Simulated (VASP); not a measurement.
# HfC in VASP: notebook, part 2 of 3

VASP 6.6.1. Earlier steps stand in the parts before.

### 3 Single point, PBE

This run uses another cell than the first one, of 12.68 Å³/atom.

INCAR reads:

```
SYSTEM = HfC
PREC     = Accurate       ! precision mode
ENCUT    = 520            ! plane-wave cutoff, eV
EDIFF    = 1E-6           ! SCF threshold, eV
ISMEAR   = 0              ! smearing method
SIGMA    = 0.05           ! smearing width, eV
LREAL    = .False.        ! projectors in reciprocal space
LASPH    = .True.         ! aspherical terms in the spheres
NELM     = 100            ! most SCF steps
ALGO     = Normal         ! electronic algorithm
ISIF     = 2              ! what is computed and relaxed
LWAVE    = .False.        ! write WAVECAR
LCHARG   = .False.        ! write CHGCAR
GGA      = PE             ! functional
NBANDS   = 22             ! bands
```

KPOINTS reads:

```
regular mesh
0
Gamma
  12 12 8
  0 0 0
```

POSCAR reads:

```
HfC
1.0
    3.3632322950      0.0000000000      0.0000000000
   -1.6816161475      2.8838065409      0.0000000000
    0.0000000000      0.0000000000      5.2274907433
Hf C
2 2
Direct
    0.3333333333      0.6666666667      0.2500000000
    0.6666666667      0.3333333333      0.7500000000
    0.0000000000      0.0000000000      0.0000000000
    0.0000000000      0.0000000000      0.5000000000
```

Potentials or basis: VASP PAW PBE potentials, release 64 (Hf_pv, C).

Run with:

```
$ cat potpaw_PBE.64/Hf_pv/POTCAR potpaw_PBE.64/C/POTCAR > POTCAR
$ mpirun -np 1 vasp_std > vasp.out
```

OUTCAR:

```text
SYSTEM = HfC
   PREC = Accurate
   ENCUT = 520
   EDIFF = 1E-6
   ISMEAR = 0
   LREAL = .False.
   LASPH = .True.
   NELM = 100
   ISIF = 2
   GGA = PE

 ion  position               nearest neighbor table
   1  0.333  0.667  0.250-   3 2.32   4 2.32   3 2.34   4 2.34   3 2.34   4 2.34   2 3.24   2 3.24
                             2 3.25   2 3.25   2 3.25   2 3.25
   2  0.667  0.333  0.750-   3 2.32   4 2.32   3 2.34   4 2.34   3 2.34   4 2.34   1 3.24   1 3.24
                             1 3.25   1 3.25   1 3.25   1 3.25
   3  0.000  0.000  0.000-   1 2.32   2 2.32   2 2.34   1 2.34   2 2.34   1 2.34
   4  0.000  0.000  0.500-   1 2.32   2 2.32   2 2.34   1 2.34   2 2.34   1 2.34

  Warning from LATTYP: Monoclinic adjustment (A1->A3, A2->A1, A3->A2)!
  LATTYP: Found a base centered orthorhombic cell.
 ALAT       =     3.3632322950
 B/A-ratio  =     1.7149017897
 C/A-ratio  =     1.5543055860

  Lattice vectors:

 A1 = (   1.6816161475,  -2.8838065409,   0.0000000000)
 A2 = (   1.6816161475,   2.8838065409,   0.0000000000)
 A3 = (   0.0000000000,   0.0000000000,   5.2274907433)

Analysis of symmetry for initial positions (statically):
=====================================================================
 Subroutine PRICEL returns:
 Original cell was already a primitive cell.

 Routine SETGRP: Setting up the symmetry group for a
 base centered orthorhombic supercell.

 Subroutine GETGRP returns: Found  8 space group operations
 (whereof  4 operations were pure point group operations)
 out of a pool of  8 trial point group operations.

The static configuration has the point symmetry C_2h.
 The point group associated with its full space group is D_2h.

Analysis of symmetry for dynamics (positions and initial velocities):
=====================================================================
 Subroutine PRICEL returns:
 Original cell was already a primitive cell.

 Routine SETGRP: Setting up the symmetry group for a
 base centered orthorhombic supercell.

 Subroutine GETGRP returns: Found  8 space group operations
 (whereof  4 operations were pure point group operations)
[... 129 lines left out ...]
  Fermi-wavevector in a.u.,A,eV,Ry     =   1.343142  2.538171 24.545342  1.804032
  Thomas-Fermi vector in A             =   2.471240
   LORBIT       =      0    0 simple, 1 ext, 2 COOP (PROOUT), +10 PAW based schemes
   GGA     = PE    functional components
   LHFCALC =     F    Hartree Fock is set to
   AEXX    =    0.0000 exact exchange contribution
   IVDW    =     0    specifies the selected vdW correction
   LEPSILON=     F    determine dielectric tensor
   LRPA    =     F    only Hartree local field effects (RPA)
 non-spin polarized calculation
 Gauss-broadening in eV      SIGMA  =   0.05
  energy-cutoff  :      520.00
  volume of cell :       50.70
 maximum number of plane-waves:      1395
 NGX is ok and might be reduce to    28

 number of electron      28.0000000 magnetization

 Free energy of the ion-electron system (eV)
  ---------------------------------------------------
  ext. energy  EPLUGINS =         0.00000000
  ---------------------------------------------------
  free energy    TOTEN  =       -41.30019125 eV

  energy without entropy =      -41.29958589  energy(sigma->0) =      -41.29988857

 E-fermi :   6.4241     XC(G=0): -12.2491

 val. band max:        6.4069315324   @ k =  -0.1667   0.0833   0.0000
 cond. band min:       6.4266612719   @ k =   0.4167   0.2500   0.0000
 fundamental gap:      0.0197297395
 Fermi energy:         6.4241275743

 k-point     1 :       0.0000    0.0000    0.0000
  band No.  band energies     occupation
      1     -24.2847      2.00000
      2     -23.7290      2.00000
      3     -23.7209      2.00000
      4     -23.6432      2.00000
      5     -23.6351      2.00000
      6     -23.5705      2.00000
[... 589 lines left out ...]
     21      13.0901      0.00000
     22      13.2665      0.00000

 [... further k-points ...]

------------------------ aborting loop because EDIFF is reached ----------------------------------------

  FORCE on cell =-STRESS in cart. coord.  units (eV):
  Direction    XX          YY          ZZ          XY          YZ          ZX
  --------------------------------------------------------------------------------------
  -------------------------------------------------------------------------------------
  Total       -1.5443531     -0.6204074     -0.7005668      0.0000000      0.0000000      0.0000000
  in kB      -48.8023722    -19.6052001    -22.1382788      0.0000000      0.0000000      0.0000000
  external PRESSURE =     -30.1819504 kB  Pullay stress =       0.0000000 kB

 VOLUME and BASIS-vectors are now :
 -----------------------------------------------------------------------------
  energy-cutoff  :      520.00
  volume of cell :       50.70
      direct lattice vectors                 reciprocal lattice vectors
     3.363232295  0.000000000  0.000000000     0.297333015  0.173381949  0.000000000
    -1.681616147  2.883806541  0.000000000     0.000000000  0.346763899  0.000000000
     0.000000000  0.000000000  5.227490743     0.000000000  0.000000000  0.191296369

 POSITION                                       TOTAL-FORCE (eV/Angst)
 -----------------------------------------------------------------------------------
     -0.00000      1.92254      1.30687         0.000000      0.002507      0.000000
      1.68162      0.96127      3.92062        -0.000000     -0.002507      0.000000
      0.00000      0.00000      0.00000         0.000000     -0.000000      0.000000
      0.00000      0.00000      2.61375         0.000000     -0.000000      0.000000
 -----------------------------------------------------------------------------------
    total drift:                                0.000000     -0.000000     -0.000000

  FREE ENERGIE OF THE ION-ELECTRON SYSTEM (eV)
  ---------------------------------------------------
  free  energy   TOTEN  =       -41.3001912469 eV

  energy  without entropy=      -41.2995858876  energy(sigma->0) =      -41.29988857
```

stdout:

```text
POSCAR found type information on POSCAR HfC
 POSCAR found :  2 types and       4 ions
 scaLAPACK will be used
 LDA part: xc-table for (Slater+PW92), standard interpolation
 POSCAR, INCAR and KPOINTS ok, starting setup
 FFT: planning ... GRIDC
 FFT: planning ... GRID_SOFT
 FFT: planning ... GRID
 WAVECAR not read
 entering main loop
```

It took 2.1 min on 1 thread of Intel Xeon 6975P-C (Granite Rapids), shared host; peak memory 0.33 GiB.

Results:

| Property | Result |
| --- | --- |
| Free energy | -41.3002 eV |
| Pressure | -3.0 GPa |
| Band gap on the k mesh | zero (bands 14 and 15 overlap by 1.40 eV) |

Forces in eV/Å, atoms in the order of the input:
```
Hf   0.000  0.003  0.000
Hf   0.000 -0.003  0.000
C    0.000  0.000  0.000
C    0.000  0.000  0.000
```

Stress tensor (GPa, compression positive):
```
-4.88  0.00  0.00
 0.00 -1.96  0.00
 0.00  0.00 -2.21
```

Caveat: the cell stands under tension; spin-orbit coupling is left out, which moves the levels of the heavy elements.

### 4 Single point, PBE

This run uses another cell than the first one, of 12.93 Å³/atom.

Changes to INCAR since step 3:

```diff
@@ -8,3 +8,3 @@
 LASPH    = .True.         ! aspherical terms in the spheres
-NELM     = 100            ! most SCF steps
+NELM     = 80             ! most SCF steps
 ALGO     = Normal         ! electronic algorithm
```

KPOINTS reads:

```
Automatic mesh
0
Gamma
  12 12 8
  0 0 0
```

Changes to POSCAR since step 3:

```diff
@@ -2,4 +2,4 @@
 1.0
-    3.3632322950      0.0000000000      0.0000000000
-   -1.6816161475      2.8838065409      0.0000000000
+    3.3299329653      0.0000000000      0.0000000000
+   -1.6649664827      2.9703207371      0.0000000000
     0.0000000000      0.0000000000      5.2274907433
```

Run with:

```
$ cat potpaw_PBE.64/Hf_pv/POTCAR potpaw_PBE.64/C/POTCAR > POTCAR
$ mpirun -np 1 vasp_std > vasp.out
```

Run time: 2 min. Hardware: 1 thread of Intel Xeon 6975P-C (Granite Rapids), shared host; peak memory 0.34 GiB.

It converged, with:

```
Free energy            : -41.2447 eV
Pressure               : -7.3 GPa
Largest force          : 0.031 eV/Å
Band gap on the k mesh : zero (bands 14 and 15 overlap by 1.47 eV)
```

Forces in eV/Å, atoms in the order of the input:
```
Hf   0.000  0.031  0.000
Hf   0.000 -0.031  0.000
C    0.000  0.000  0.000
C    0.000  0.000  0.000
```

Stress tensor (GPa, compression positive):
```
 -4.10   0.00   0.00
  0.00 -12.76   0.00
  0.00   0.00  -4.91
```

Levels at points of the mesh, in eV from the Fermi level:
```csv
k point,band 11,band 12,band 13,band 14,band 15,band 16,band 17,band 18
"(0.00, 0.00, 0.00)",-3.00,-1.34,-1.24,0.94,1.15,1.56,1.68,1.83
"(0.50, 0.00, 0.00)",-3.57,-3.33,-1.81,-1.33,1.40,4.02,4.37,4.65
"(0.00, 0.50, 0.00)",-3.32,-3.27,-1.87,-1.18,1.32,4.10,4.47,4.63
"(0.00, 0.00, 0.50)",-2.82,-2.82,-2.59,-2.59,3.52,3.52,3.87,3.87
"(0.50, 0.00, 0.50)",-2.99,-2.99,-2.52,-2.52,1.18,1.18,4.37,4.37
"(0.00, 0.50, 0.50)",-2.98,-2.98,-2.31,-2.31,1.17,1.17,4.34,4.34
```

Caveat: the stress differs along the axes, from -13 to -4 GPa; spin-orbit coupling is left out, which moves the levels of the heavy elements.

[end of part 2 of 3]

The gap in the log of VASP goes by the Fermi energy; the results here count the filled bands.